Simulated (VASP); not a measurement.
# Ge3S (P1) in VASP: single point with r2SCAN

Aim: the single point of Ge3S with r2SCAN.

Everything below comes from runs of VASP 6.6.1. Logs are shortened: lines on timing, memory, paths and dates and some standing lists are left out, and cuts for length are marked.

**1. The cell of the first run**

The typed cell holds 4 atoms: a = 4.207 Å, b = 4.212 Å, c = 4.338 Å, α = 89.76°, β = 89.54°, γ = 90.15°.

**2. Single point, r2SCAN**

Input file POSCAR:

```
Ge3S
1.0
    4.2074380000     -0.0055070000      0.0171780000
   -0.0055070000      4.2123760000      0.0088250000
    0.0171780000      0.0088250000      4.3377730000
Ge S
3 1
Direct
    0.0452740000      0.5436790000      0.5232890000
    0.5186600000      0.0415010000      0.5025790000
    0.3709010000      0.5634410000      0.9990830000
    0.0900520000      0.0702940000      0.0127170000
```

Input file INCAR.step1:

```
PREC = Accurate
ENCUT = 550
ISMEAR = -1
SIGMA = 0.1
LREAL = False
LASPH = True
NELM = 120
NBANDS = 32
GGA = PE
ALGO = Normal
EDIFF = 1E-5
LWAVE = True
LCHARG = False
GGA_COMPAT = False
```

Input file INCAR.step2:

```
PREC = Accurate
ENCUT = 550
EDIFF = 1E-6
ISMEAR = -1
SIGMA = 0.1
LREAL = False
LASPH = True
NELM = 120
ALGO = Normal
ISIF = 2
LWAVE = False
LCHARG = False
METAGGA = R2SCAN
LMIXTAU = True
NBANDS = 32
ISTART = 1
GGA_COMPAT = False
```

Input file KPOINTS:

```
Automatic mesh
0
Gamma
  4 4 4
```

Potentials or basis: VASP PAW PBE potentials, release 64 (Ge_d, S).

Run with:

```console
$ cat potpaw_PBE.64/Ge_d/POTCAR potpaw_PBE.64/S/POTCAR > POTCAR
$ cp INCAR.step1 INCAR
$ mpirun -np 1 vasp_std > vasp.out
$ cp INCAR.step2 INCAR
$ mpirun -np 1 vasp_std > vasp.out
```

OUTCAR:

```text
PREC = Accurate
   ENCUT = 550
   EDIFF = 1E-6
   ISMEAR = -1
   LREAL = False
   LASPH = True
   NELM = 120
   ISIF = 2
   METAGGA = R2SCAN
   ISTART = 1

 ion  position               nearest neighbor table
   1  0.045  0.544  0.523-   3 2.49   3 2.65   2 2.89   2 2.91
   2  0.519  0.042  0.503-   4 2.80   4 2.85   1 2.89   1 2.91
   3  0.371  0.563  0.999-   4 2.39   4 2.44   1 2.49   1 2.65
   4  0.090  0.070  0.013-   3 2.39   3 2.44   2 2.80   2 2.85

  LATTYP: Found a triclinic cell.
 ALAT       =     6.0590088520
 B/A-ratio  =     0.6952273791
 C/A-ratio  =     1.0013801007
 COS(alpha) =     0.0011403084
 COS(beta)  =     0.5166313460
 COS(gamma) =     0.6981800397

  Lattice vectors:

 A1 = (  -0.0116710000,  -4.2212010000,  -4.3465980000)
 A2 = (   0.0055070000,  -4.2123760000,  -0.0088250000)
 A3 = (  -4.2246160000,  -0.0033180000,  -4.3549510000)

Analysis of symmetry for initial positions (statically):
=====================================================================
 Subroutine PRICEL returns:
 Original cell was already a primitive cell.

 Routine SETGRP: Setting up the symmetry group for a
 triclinic supercell.

 Subroutine GETGRP returns: Found  1 space group operations
 (whereof  1 operations were pure point group operations)
 out of a pool of  2 trial point group operations.

The static configuration has the point symmetry C_1 .

Analysis of symmetry for dynamics (positions and initial velocities):
=====================================================================
 Subroutine PRICEL returns:
 Original cell was already a primitive cell.

 Routine SETGRP: Setting up the symmetry group for a
 triclinic supercell.

 Subroutine GETGRP returns: Found  1 space group operations
 (whereof  1 operations were pure point group operations)
 out of a pool of  2 trial point group operations.

The dynamic configuration has the point symmetry C_1 .

 Subroutine INISYM returns: Found  1 space group operations
 (whereof  1 operations are pure point group operations),
 and found     1 'primitive' translations

----------------------------------------------------------------------------------------

                                     Primitive cell

  volume of cell :      76.8780

  direct lattice vectors                    reciprocal lattice vectors
     4.207438000 -0.005507000  0.017178000     0.237678583  0.000312700 -0.000941866
    -0.005507000  4.212376000  0.008825000     0.000312700  0.237397135 -0.000484212
     0.017178000  0.008825000  4.337773000    -0.000941866 -0.000484212  0.230537756

  length of vectors
     4.207476671  4.212388844  4.337815990     0.237680655  0.237397835  0.230540188

  position of ions in fractional coordinates (direct lattice)
     0.045274000  0.543679000  0.523289000
     0.518660000  0.041501000  0.502579000
     0.370901000  0.563441000  0.999083000
     0.090052000  0.070294000  0.012717000

  ion indices of the primitive-cell ions
   primitive index   ion index
                 1           1
                 2           2
                 3           3
                 4           4

----------------------------------------------------------------------------------------

 KPOINTS: Automatic mesh

Automatic generation of k-mesh.
 Grid dimensions read from file:
 generate k-points for:    4    4    4

 Generating k-lattice:

  Cartesian coordinates                     Fractional coordinates (reciprocal lattice)
     0.059419646  0.000078175 -0.000235467     0.250000000 -0.000000000  0.000000000
     0.000078175  0.059349284 -0.000121053     0.000000000  0.250000000 -0.000000000
    -0.000235467 -0.000121053  0.057634439     0.000000000  0.000000000  0.250000000

  Length of vectors
     0.059420164  0.059349459  0.057635047

  Shift w.r.t. Gamma in fractional coordinates (k-lattice)
     0.000000000  0.000000000  0.000000000

 Subroutine IBZKPT returns following result:
 ===========================================

 Found     36 irreducible k-points:

 Following reciprocal coordinates:
            Coordinates               Weight
  0.000000  0.000000  0.000000      1.000000
  0.250000 -0.000000  0.000000      2.000000
  0.500000 -0.000000  0.000000      1.000000
 -0.000000  0.250000  0.000000      2.000000
  0.250000  0.250000  0.000000      2.000000
  0.500000  0.250000  0.000000      2.000000
[... 16 lines left out ...]
  0.000000 -0.250000  0.250000      2.000000
  0.250000 -0.250000  0.250000      2.000000
 [... further k-points ...]
   k-points           NKPTS =     36   k-points in BZ     NKDIM =     36   number of bands    NBANDS=     32
   number of dos      NEDOS =    301   number of ions     NIONS =      4
   total plane-waves  NPLWV =  36864
   dimension x,y,z NGX =    32 NGY =   32 NGZ =   36
   dimension x,y,z NGXF=    64 NGYF=   64 NGZF=   72
   ions per type =               3   1
   NGX,Y,Z   is equivalent  to a cutoff of  12.64, 12.63, 13.80 a.u.
   NGXF,Y,Z  is equivalent  to a cutoff of  25.29, 25.26, 27.59 a.u.
 SYSTEM =  unknown system
   PREC   = accura    normal or accurate (medium, high low for compatibility)
   ISTART =      1    job   : 0-new  1-cont  2-samecut
   ICHARG =      0    charge: 1-file 2-atom 10-const
   ISPIN  =      1    spin polarized calculation?
   LNONCOLLINEAR =      F non collinear calculations
   LSORBIT =      F    spin-orbit coupling
   LASPH  =      T    aspherical Exc in radial PAW
   ENCUT  =  550.0 eV  40.42 Ry    6.36 a.u.   8.05  8.06  8.29*2*pi/ulx,y,z
   NELM   =    120;   NELMIN=  2; NELMDL=  0     # of ELM steps
   EDIFF  = 0.1E-05   stopping-criterion for ELM
   LREAL  =      F    real-space projection
   EDIFFG = 0.1E-04   stopping-criterion for IOM
   NSW    =      0    number of steps for IOM
   IBRION =     -1    ionic relax: 0-MD 1-quasi-New 2-CG
   NFREE  =      0    steps in history (QN), initial steepest desc. (CG)
   ISIF   =      2    stress and relaxation
   ISYM   =      2    0-nonsym 1-usesym 2-fastsym
   POTIM  = 0.5000    time-step for ionic-motion
   TEBEG  =    0.0;   TEEND  =   0.0 temperature during run
   PSTRESS=    0.0 pullay stress
   NELECT =      48.0000    total number of electrons
   NUPDOWN=      -1.0000    fix difference up-down
   EMIN   =  10.00;   EMAX   =-10.00  energy-range for DOS
   EFERMI =   0.00;   METHOD = LEGACY
   ISMEAR =    -1;   SIGMA  =   0.10  broadening in eV -4-tet -1-fermi 0-gaus
   EFERMI_NEDOS =   21; number of points for ismear=-14 and -15
   IALGO  =     38    algorithm
   IMIX   =      4    mixing-type and parameters
     AMIX     =   0.40;   BMIX     =  1.00
     AMIX_MAG =   1.60;   BMIX_MAG =  1.00
  volume/ion in A,a.u.               =      19.22       129.70
  Fermi-wavevector in a.u.,A,eV,Ry     =   1.399226  2.644154 26.637944  1.957834
  Thomas-Fermi vector in A             =   2.522306
   LORBIT       =      0    0 simple, 1 ext, 2 COOP (PROOUT), +10 PAW based schemes
   METAGGA = R2SCAN    functional components
   LHFCALC =     F    Hartree Fock is set to
   AEXX    =    0.0000 exact exchange contribution
   IVDW    =     0    specifies the selected vdW correction
   LEPSILON=     F    determine dielectric tensor
   LRPA    =     F    only Hartree local field effects (RPA)
 non-spin polarized calculation
  energy-cutoff  :      550.00
  volume of cell :       76.88
 maximum number of plane-waves:      2276
   NGX = 17   NGY = 17   NGZ = 17

 number of electron      48.0000008 magnetization

 Free energy of the ion-electron system (eV)
  ---------------------------------------------------
  ext. energy  EPLUGINS =         0.00000000
  ---------------------------------------------------
  free energy    TOTEN  =       -47.09441097 eV

  energy without entropy =      -47.01694229  energy(sigma->0) =      -47.05567663

 E-fermi :   6.2157     XC(G=0): -11.7227

 val. band max:        6.1914175171   @ k =   0.5000  -0.0000   0.5000
 cond. band min:       6.2293399662   @ k =   0.2500  -0.2500   0.2500
 fundamental gap:      0.0379224491
 Fermi energy:         6.2157466797

 k-point     1 :       0.0000    0.0000    0.0000
  band No.  band energies     occupation
      1     -19.5476      2.00000
      2     -19.5336      2.00000
      3     -19.5055      2.00000
      4     -19.4745      2.00000
      5     -19.4528      2.00000
      6     -19.2472      2.00000
[... 24 lines left out ...]
     31      12.5787      0.00000
     32      12.7677      0.00000

 k-point     2 :       0.2500   -0.0000    0.0000
  band No.  band energies     occupation
      1     -19.5458      2.00000
      2     -19.5340      2.00000
      3     -19.5049      2.00000
      4     -19.4666      2.00000
      5     -19.4496      2.00000
      6     -19.2462      2.00000
[... 24 lines left out ...]
     31      13.0422      0.00000
     32      13.4424      0.00000

 k-point     3 :       0.5000   -0.0000    0.0000
  band No.  band energies     occupation
      1     -19.5441      2.00000
      2     -19.5343      2.00000
      3     -19.5043      2.00000
      4     -19.4583      2.00000
      5     -19.4463      2.00000
      6     -19.2453      2.00000
[... 24 lines left out ...]
     31      12.7925      0.00000
     32      13.2154      0.00000

 k-point     4 :      -0.0000    0.2500    0.0000
  band No.  band energies     occupation
      1     -19.5460      2.00000
      2     -19.5338      2.00000
      3     -19.5025      2.00000
      4     -19.4665      2.00000
      5     -19.4484      2.00000
      6     -19.2462      2.00000
[... 654 lines left out ...]
     31      13.2714      0.00000
     32      15.1452      0.00000

 k-point    23 :       0.0000   -0.2500    0.2500
  band No.  band energies     occupation
      1     -19.5446      2.00000
      2     -19.5344      2.00000
      3     -19.5017      2.00000
      4     -19.4668      2.00000
      5     -19.4478      2.00000
      6     -19.2498      2.00000
[... 24 lines left out ...]
     31      13.2467      0.00000
     32      13.8527      0.00000

 k-point    24 :       0.2500   -0.2500    0.2500
  band No.  band energies     occupation
      1     -19.5444      2.00000
      2     -19.5355      2.00000
      3     -19.5016      2.00000
      4     -19.4644      2.00000
      5     -19.4458      2.00000
      6     -19.2475      2.00000
[... 24 lines left out ...]
     31      13.5731      0.00000
     32      14.3329      0.00000

 [... further k-points ...]

------------------------ aborting loop because EDIFF is reached ----------------------------------------

  FORCE on cell =-STRESS in cart. coord.  units (eV):
  Direction    XX          YY          ZZ          XY          YZ          ZX
  --------------------------------------------------------------------------------------
  -------------------------------------------------------------------------------------
  Total        0.2302711      5.4303399      2.5310937      0.3012493      0.0633525      0.4568200
  in kB        4.7989703    113.1711031     52.7493074      6.2781908      1.3202991      9.5203652
  external PRESSURE =      56.9064603 kB  Pullay stress =       0.0000000 kB

 VOLUME and BASIS-vectors are now :
 -----------------------------------------------------------------------------
  energy-cutoff  :      550.00
  volume of cell :       76.88
      direct lattice vectors                 reciprocal lattice vectors
     4.207438000 -0.005507000  0.017178000     0.237678583  0.000312700 -0.000941866
    -0.005507000  4.212376000  0.008825000     0.000312700  0.237397135 -0.000484212
     0.017178000  0.008825000  4.337773000    -0.000941866 -0.000484212  0.230537756

 POSITION                                       TOTAL-FORCE (eV/Angst)
 -----------------------------------------------------------------------------------
      0.19648      2.29455      2.27548        -0.680689     -0.005846     -0.340961
      2.19063      0.17640      2.18935         0.389681     -0.041445     -0.078201
      1.57460      2.38020      4.34514         1.049429      0.244711      0.387343
      0.37872      0.29572      0.05733        -0.758421     -0.197420      0.031819
 -----------------------------------------------------------------------------------
    total drift:                               -0.004440     -0.013011     -0.006462

  FREE ENERGIE OF THE ION-ELECTRON SYSTEM (eV)
  ---------------------------------------------------
  free  energy   TOTEN  =       -47.0944109703 eV

  energy  without entropy=      -47.0169422867  energy(sigma->0) =      -47.05567663
```

Run time: 4.6 min. Hardware: 1 thread of Intel Xeon (Emerald Rapids), shared host; peak memory 0.24 GiB.

What came out:

| Property | Result |
| --- | --- |
| Free energy | -47.0944 eV |
| Pressure | 5.7 GPa |
| Largest force | 1.145 eV/Å |
| Band gap on the k mesh | zero (bands 24 and 25 overlap by 3.76 eV) |

Forces in eV/Å, atoms in the order of the input:
```
Ge  -0.681 -0.006 -0.341
Ge   0.390 -0.041 -0.078
Ge   1.049  0.245  0.387
S   -0.758 -0.197  0.032
```

Caveat: the k points lie up to 0.37 Å⁻¹ apart, too coarse for converged energies and pressures of a metal; the PAW data sets were made with another functional, which shifts forces and pressure a little.

The gap in the log of VASP goes by the Fermi energy; the results here count the filled bands.